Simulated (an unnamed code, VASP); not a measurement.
**CuO in VASP and in the unnamed code**

```
CELL_PARAMETERS angstrom
2.91739 0.00000 0.00000
0.03959 2.91717 0.00000
0.01773 0.01747 5.24446
ATOMIC_POSITIONS crystal
Cu 0.00000 0.50000 0.00000
Cu 0.50000 0.00000 0.50000
O 0.99842 0.00167 0.74989
O 0.00158 0.99833 0.25011
```

Change from the starting cell: volume scaled by 1.04.

Alike in both runs: task single point; functional LDA; k mesh 9 × 9 × 5; occupations fermi-dirac, width 0.05 eV; no spin polarisation.

|  | VASP | unnamed code |
| --- | --- | --- |
| version | VASP 6.6.1 | unnamed code |
| potentials or method | VASP PAW LDA potentials, release 64 (Cu, O), cutoff 520 eV | all-electron LAPW, scalar-relativistic |

|  | VASP | unnamed code | unnamed code less VASP |
| --- | --- | --- | --- |
| gap on the k mesh at the Fermi level (eV) | none | none | - |
| pressure (GPa) | -13.2 | -13.9 | -0.61 |
| traceless stress, the component that is largest in VASP (GPa) | -5.15 | -5.38 | -0.237 |
| rms of the force components (eV/Å) | 0.007 | 0.007 | +0.0001 |

LDA's correlation is that of Perdew and Zunger in VASP and of Perdew and Wang (1992) in the unnamed code. Atom by atom the forces differ by 0.001 eV/Å (rms over components). A gap of «none» marks a metal or a gap that the smearing closes. The unnamed code ran all-electron here, and VASP with PAW potentials.

Run times:

- unnamed code: 62 s of wall time on 2 threads of an Arm Neoverse V1, started by `dft run input.yaml --threads 2 --pin off --max-ram 8192MiB --backend cpu --events-out ev --progress --plain --runs-dir out`.

Each run was timed once on a shared host, so it is rough. A time includes anything else that the run computed. The unnamed code was a development build.
